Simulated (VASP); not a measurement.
# BaTiO3 (Cmmm) in VASP: single point with HSE06

Aim: the single point of BaTiO3 with HSE06.

Program: VASP 6.6.1. These are calculated values, not measurements. Logs are shortened: lines on timing, memory, paths and dates and some standing lists are left out, and cuts for length are marked.

## Step 1: The cell of the first run

The structure is orthorhombic, space group Cmmm (No. 65). Conventional cell: a = 5.512 Å, b = 5.785 Å, c = 3.994 Å, α = 90.00°, β = 90.00°, γ = 90.00°. Ba (site symmetry mmm) has 12 O at 2.76 to 2.89 Å and 8 Ti at 3.40 to 3.52 Å within 3.6 Å. Ti (site symmetry mmm) has 6 O at 2.00 Å within 2.6 Å. Within 2.6 Å of O (site symmetry 2/m) lie 2 Ti at 2.00 Å. Within 2.6 Å of O (site symmetry mmm) lie 2 Ti at 2.00 Å.

## Step 2: Single point, HSE06 (shear xy strain -4.8%)

Input file POSCAR:

```
BaTiO3
1.0
    3.9940959546     -0.0966571221      0.0000000000
   -0.0966571221      3.9940959546      0.0000000000
    0.0000000000      0.0000000000      3.9940959546
Ba Ti O
1 1 3
Direct
    0.5000000000      0.5000000000      0.5000000000
    0.0000000000      0.0000000000      0.0000000000
    0.5000000000      0.0000000000      0.0000000000
    0.0000000000      0.5000000000      0.0000000000
    0.0000000000      0.0000000000      0.5000000000
```

Input file INCAR.step1:

```
PREC = Accurate
ENCUT = 520
EDIFF = 1E-5
ISMEAR = 0
SIGMA = 0.01
LREAL = F
LASPH = T
NELM = 100
ALGO = Normal
ISIF = 2
LWAVE = T
LCHARG = F
GGA = PE
NBANDS = 28
KPAR = 2
```

Input file INCAR.step2:

```
PREC = Accurate
ENCUT = 520
EDIFF = 1E-7
ISMEAR = 0
SIGMA = 0.01
LREAL = F
LASPH = T
NELM = 100
ALGO = Normal
ISIF = 2
LWAVE = F
LCHARG = F
GGA = PE
LHFCALC = T
HFSCREEN = 0.2079
PRECFOCK = Fast
ISTART = 1
NBANDS = 28
KPAR = 2
```

Input file KPOINTS:

```
Automatic mesh
0
Gamma
  4 4 4
```

Potentials or basis: VASP PAW PBE potentials, release 64 (Ba_sv, Ti_sv, O).

Command:

```sh
$ cat potpaw_PBE.64/Ba_sv/POTCAR potpaw_PBE.64/Ti_sv/POTCAR potpaw_PBE.64/O/POTCAR > POTCAR
$ cp INCAR.step1 INCAR
$ mpirun -np 2 vasp_std > vasp.out
$ cp INCAR.step2 INCAR
$ mpirun -np 2 vasp_std > vasp.out
```

OUTCAR:

```text
PREC = Accurate
   ENCUT = 520
   EDIFF = 1E-7
   ISMEAR = 0
   LREAL = F
   LASPH = T
   NELM = 100
   ISIF = 2
   GGA = PE
   LHFCALC = T
   HFSCREEN = 0.2079
   PRECFOCK = Fast
   ISTART = 1

 ion  position               nearest neighbor table
   1  0.500  0.500  0.500-   5 2.76   5 2.76   3 2.82   3 2.82   4 2.82   3 2.82   3 2.82   4 2.82
                             4 2.82   4 2.82   5 2.89   5 2.89   2 3.40   2 3.40   2 3.40   2 3.40
   2  0.000  0.000  0.000-   5 2.00   5 2.00   3 2.00   4 2.00   4 2.00   3 2.00   1 3.40   1 3.40
                             1 3.40   1 3.40   1 3.52   1 3.52   1 3.52   1 3.52
   3  0.500  0.000  0.000-   2 2.00   2 2.00   1 2.82   1 2.82   1 2.82   1 2.82
   4  0.000  0.500  0.000-   2 2.00   2 2.00   1 2.82   1 2.82   1 2.82   1 2.82
   5  0.000  0.000  0.500-   2 2.00   2 2.00   1 2.76   1 2.76   1 2.89   1 2.89

  LATTYP: Found a base centered orthorhombic cell.
 ALAT       =     5.5118108554
 B/A-ratio  =     1.0496003279
 C/A-ratio  =     0.7246431453

  Lattice vectors:

 A1 = (   3.9940959546,  -0.0966571221,   0.0000000000)
 A2 = (  -0.0966571221,   3.9940959546,   0.0000000000)
 A3 = (   0.0000000000,   0.0000000000,   3.9940959546)

Analysis of symmetry for initial positions (statically):
=====================================================================
 Subroutine PRICEL returns:
 Original cell was already a primitive cell.

 Routine SETGRP: Setting up the symmetry group for a
 base centered orthorhombic supercell.

 Subroutine GETGRP returns: Found  8 space group operations
 (whereof  8 operations were pure point group operations)
 out of a pool of  8 trial point group operations.

The static configuration has the point symmetry D_2h.

Analysis of symmetry for dynamics (positions and initial velocities):
=====================================================================
 Subroutine PRICEL returns:
 Original cell was already a primitive cell.

 Routine SETGRP: Setting up the symmetry group for a
 base centered orthorhombic supercell.

 Subroutine GETGRP returns: Found  8 space group operations
 (whereof  8 operations were pure point group operations)
 out of a pool of  8 trial point group operations.

The dynamic configuration has the point symmetry D_2h.

 Subroutine INISYM returns: Found  8 space group operations
 (whereof  8 operations are pure point group operations),
 and found     1 'primitive' translations

----------------------------------------------------------------------------------------

                                     Primitive cell

  volume of cell :      63.6797

  direct lattice vectors                    reciprocal lattice vectors
     3.994095955 -0.096657122  0.000000000     0.250516261  0.006062494  0.000000000
    -0.096657122  3.994095955  0.000000000     0.006062494  0.250516261  0.000000000
     0.000000000  0.000000000  3.994095955     0.000000000  0.000000000  0.250369548

  length of vectors
     3.995265335  3.995265335  3.994095955     0.250589606  0.250589606  0.250369548

  position of ions in fractional coordinates (direct lattice)
     0.500000000  0.500000000  0.500000000
     0.000000000  0.000000000  0.000000000
     0.500000000  0.000000000  0.000000000
     0.000000000  0.500000000  0.000000000
     0.000000000  0.000000000  0.500000000

  ion indices of the primitive-cell ions
   primitive index   ion index
                 1           1
                 2           2
                 3           3
                 4           4
                 5           5

----------------------------------------------------------------------------------------

 KPOINTS: Automatic mesh

Automatic generation of k-mesh.
 Grid dimensions read from file:
 generate k-points for:    4    4    4

 Generating k-lattice:

  Cartesian coordinates                     Fractional coordinates (reciprocal lattice)
     0.062629065  0.001515623  0.000000000     0.250000000  0.000000000  0.000000000
     0.001515623  0.062629065  0.000000000     0.000000000  0.250000000  0.000000000
     0.000000000  0.000000000  0.062592387     0.000000000  0.000000000  0.250000000

  Length of vectors
     0.062647402  0.062647402  0.062592387

  Shift w.r.t. Gamma in fractional coordinates (k-lattice)
     0.000000000  0.000000000  0.000000000

 Subroutine IBZKPT returns following result:
 ===========================================

 Found     21 irreducible k-points:

 Following reciprocal coordinates:
            Coordinates               Weight
  0.000000  0.000000  0.000000      1.000000
  0.250000  0.000000  0.000000      4.000000
  0.500000  0.000000  0.000000      2.000000
  0.250000  0.250000  0.000000      2.000000
  0.500000  0.250000  0.000000      4.000000
 -0.250000  0.250000  0.000000      2.000000
[... 13 lines left out ...]
 -0.250000  0.250000  0.500000      2.000000
  0.500000  0.500000  0.500000      1.000000
   k-points           NKPTS =     21   k-points in BZ     NKDIM =     64   number of bands    NBANDS=     28
   number of dos      NEDOS =    301   number of ions     NIONS =      5
   total plane-waves  NPLWV =  27000
   dimension x,y,z NGX =    30 NGY =   30 NGZ =   30
   dimension x,y,z NGXF=    60 NGYF=   60 NGZF=   60
   ions per type =               1   1   3
   NGX,Y,Z   is equivalent  to a cutoff of  12.48, 12.48, 12.49 a.u.
   NGXF,Y,Z  is equivalent  to a cutoff of  24.97, 24.97, 24.97 a.u.
 SYSTEM =  unknown system
   PREC   = accura    normal or accurate (medium, high low for compatibility)
   ISTART =      1    job   : 0-new  1-cont  2-samecut
   ICHARG =      0    charge: 1-file 2-atom 10-const
   ISPIN  =      1    spin polarized calculation?
   LNONCOLLINEAR =      F non collinear calculations
   LSORBIT =      F    spin-orbit coupling
   LASPH  =      T    aspherical Exc in radial PAW
   ENCUT  =  520.0 eV  38.22 Ry    6.18 a.u.   7.43  7.43  7.43*2*pi/ulx,y,z
   NELM   =    100;   NELMIN=  2; NELMDL=  0     # of ELM steps
   EDIFF  = 0.1E-06   stopping-criterion for ELM
   LREAL  =      F    real-space projection
   EDIFFG = 0.1E-05   stopping-criterion for IOM
   NSW    =      0    number of steps for IOM
   IBRION =     -1    ionic relax: 0-MD 1-quasi-New 2-CG
   NFREE  =      0    steps in history (QN), initial steepest desc. (CG)
   ISIF   =      2    stress and relaxation
   ISYM   =      3    0-nonsym 1-usesym 2-fastsym
   POTIM  = 0.5000    time-step for ionic-motion
   TEBEG  =    0.0;   TEEND  =   0.0 temperature during run
   PSTRESS=    0.0 pullay stress
   NELECT =      40.0000    total number of electrons
   NUPDOWN=      -1.0000    fix difference up-down
   EMIN   =  10.00;   EMAX   =-10.00  energy-range for DOS
   EFERMI =   0.00;   METHOD = LEGACY
   ISMEAR =     0;   SIGMA  =   0.01  broadening in eV -4-tet -1-fermi 0-gaus
   EFERMI_NEDOS =   21; number of points for ismear=-14 and -15
   IALGO  =     38    algorithm
   IMIX   =      1    mixing-type and parameters
     AMIX     =   0.40;   BMIX     =  1.00
     AMIX_MAG =   1.60;   BMIX_MAG =  1.00
  volume/ion in A,a.u.               =      12.74        85.95
  Fermi-wavevector in a.u.,A,eV,Ry     =   1.402042  2.649476 26.745283  1.965723
  Thomas-Fermi vector in A             =   2.524844
   LORBIT       =      0    0 simple, 1 ext, 2 COOP (PROOUT), +10 PAW based schemes
   GGA     = PE    functional components
   LHFCALC =     T    Hartree Fock is set to
   PRECFOCK=fast      Normal, Fast or Accurate (Low or Medium for compatibility)
   ENCUT4O =  -1.0   cutoff for four orbital integrals eV
   NKREDX  =     1    reduce k-point grid by
   NKREDY  =     1    reduce k-point grid by
   NKREDZ  =     1    reduce k-point grid by
   AEXX    =    0.2500 exact exchange contribution
   HFSCREEN=    0.2079 screening length (either q_TF or 0.3 A-1)
   HFSCREENC=   0.2079 screening length for correlation (either q_TF or 0.3 A-1)
   ENCUTFOCK=  -1.0 apply spherical cutoff to Coloumb kernel
   IVDW    =     0    specifies the selected vdW correction
   LEPSILON=     F    determine dielectric tensor
   LRPA    =     F    only Hartree local field effects (RPA)
 non-spin polarized calculation
 Gauss-broadening in eV      SIGMA  =   0.01
  energy-cutoff  :      520.00
  volume of cell :       63.68
 maximum number of plane-waves:      1739
 NGX is ok and might be reduce to    30

 number of electron      39.9999972 magnetization

 Free energy of the ion-electron system (eV)
  ---------------------------------------------------
  ext. energy  EPLUGINS =         0.00000000
  ---------------------------------------------------
  free energy    TOTEN  =       -48.31472018 eV

  energy without entropy =      -48.31472018  energy(sigma->0) =      -48.31472018

 E-fermi :   3.1312     XC(G=0):  -9.2838

 val. band max:        2.9069607830   @ k =   0.0000   0.0000   0.0000
 cond. band min:       5.8899424572   @ k =   0.0000   0.0000   0.0000
 fundamental gap:      2.9829816743
 Fermi energy:         3.1311944013

 k-point     1 :       0.0000    0.0000    0.0000
  band No.  band energies     occupation
      1     -58.1952      2.00000
      2     -32.7609      2.00000
      3     -32.7407      2.00000
      4     -32.7170      2.00000
      5     -23.2652      2.00000
      6     -15.6747      2.00000
[... 20 lines left out ...]
     27       9.4745      0.00000
     28      11.9107      0.00000

 k-point     2 :       0.2500    0.0000    0.0000
  band No.  band energies     occupation
      1     -58.1947      2.00000
      2     -32.7771      2.00000
      3     -32.7389      2.00000
      4     -32.7256      2.00000
      5     -23.1913      2.00000
      6     -15.7542      2.00000
[... 20 lines left out ...]
     27      10.6591      0.00000
     28      12.9764      0.00000

 k-point     3 :       0.5000    0.0000    0.0000
  band No.  band energies     occupation
      1     -58.1943      2.00000
      2     -32.7991      2.00000
      3     -32.7370      2.00000
      4     -32.7285      2.00000
      5     -23.1148      2.00000
      6     -15.9240      2.00000
[... 523 lines left out ...]
      3     -32.7798      2.00000
      4     -32.7388      2.00000
      5     -23.0293      2.00000
      6     -15.3831      2.00000
[... 20 lines left out ...]
     27      12.7976      0.00000
     28      12.8958      0.00000

 k-point    21 :       0.5000    0.5000    0.5000
  band No.  band energies     occupation
      1     -58.1925      2.00000
      2     -32.8026      2.00000
      3     -32.7854      2.00000
      4     -32.7639      2.00000
      5     -22.9464      2.00000
      6     -14.7620      2.00000
[... 20 lines left out ...]
     27      12.3900      0.00000
     28      12.3977      0.00000

------------------------ aborting loop because EDIFF is reached ----------------------------------------

  FORCE on cell =-STRESS in cart. coord.  units (eV):
  Direction    XX          YY          ZZ          XY          YZ          ZX
  --------------------------------------------------------------------------------------
  -------------------------------------------------------------------------------------
  Total       -0.1034711     -0.1034711     -0.1735270      2.6767898      0.0000000      0.0000000
  in kB       -2.6033251     -2.6033251     -4.3659292     67.3478575      0.0000000      0.0000000
  external PRESSURE =      -3.1908598 kB  Pullay stress =       0.0000000 kB

 VOLUME and BASIS-vectors are now :
 -----------------------------------------------------------------------------
  energy-cutoff  :      520.00
  volume of cell :       63.68
      direct lattice vectors                 reciprocal lattice vectors
     3.994095955 -0.096657122  0.000000000     0.250516261  0.006062494  0.000000000
    -0.096657122  3.994095955  0.000000000     0.006062494  0.250516261  0.000000000
     0.000000000  0.000000000  3.994095955     0.000000000  0.000000000  0.250369548

 POSITION                                       TOTAL-FORCE (eV/Angst)
 -----------------------------------------------------------------------------------
      1.94872      1.94872      1.99705         0.000000      0.000000      0.000000
      0.00000      0.00000      0.00000        -0.000000      0.000000      0.000000
      1.99705     -0.04833      0.00000         0.000000      0.000000      0.000000
     -0.04833      1.99705      0.00000         0.000000      0.000000      0.000000
      0.00000      0.00000      1.99705         0.000000      0.000000      0.000000
 -----------------------------------------------------------------------------------
    total drift:                               -0.000001     -0.000001      0.000000

  FREE ENERGIE OF THE ION-ELECTRON SYSTEM (eV)
  ---------------------------------------------------
  free  energy   TOTEN  =       -48.3147201840 eV

  energy  without entropy=      -48.3147201840  energy(sigma->0) =      -48.31472018
```

Wall time 13 min (2 MPI ranks of Intel Xeon Platinum 8559C (Emerald Rapids), shared host); peak memory 0.3 GiB.

What came out:

- Free energy: -48.3147 eV
- Pressure: -0.3 GPa
- Band gap on the k mesh: 2.98 eV

Caveat: the cell differs from its parent crystal (shear xy strain -4.8%); the PAW data sets were made with another functional, which shifts forces and pressure a little; spin-orbit coupling is left out, which moves the levels of the heavy elements. A k mesh can miss the band edges.
